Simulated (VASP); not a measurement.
Write the native input for VASP 6.6.1 that does the following.

```
Task                   : single point
Functional             : PBE
Potentials or basis    : VASP PAW PBE potentials, release 64 (Ti_sv)
Cutoff                 : 520 eV
k mesh                 : 26 × 26 × 26
Occupations            : gaussian, width 0.1 eV
Spin                   : no spin polarisation
Dipole correction      : no
Further INCAR settings : ALGO = Fast; EDIFF = 1e-06; NBANDS = 12
```

The structure of Ti lies in POSCAR:

```
Ti
1.0
   -1.4538352546      1.4538352546      2.0557741487
    1.4538352546     -1.4538352546      2.0557741487
    1.4538352546      1.4538352546     -2.0557741487
Ti
1
Direct
    0.0000000000      0.0000000000      0.0000000000
```

This isn't the form of Ti at room conditions, which is hcp.

These files were run (other wordings do the same):

INCAR

```
ALGO = Fast ; EDIFF = 1E-6
ENCUT = 520 ; GGA = PE
ISIF = 2 ; ISMEAR = 0
LASPH = T ; LCHARG = F
LREAL = F ; LWAVE = F
NBANDS = 12 ; NELM = 60
PREC = Accurate ; SIGMA = 0.1
```

KPOINTS

```
k-points
0
Gamma
  26 26 26
```

Potentials or basis: VASP PAW PBE potentials, release 64 (Ti_sv).

Command:

```console
$ cat potpaw_PBE.64/Ti_sv/POTCAR > POTCAR
$ mpirun -np 1 vasp_std > vasp.out
```

It gave:

```json
{
  "Pressure": "-0.3 GPa",
  "Band gap on the k mesh": "zero (bands 6 and 7 overlap by 1.37 eV)"
}
```

Wall time 2.4 min on 1 thread of Intel(R) Xeon(R) 6975P-C (Granite Rapids), on a shared host, peak memory 0.37 GiB.
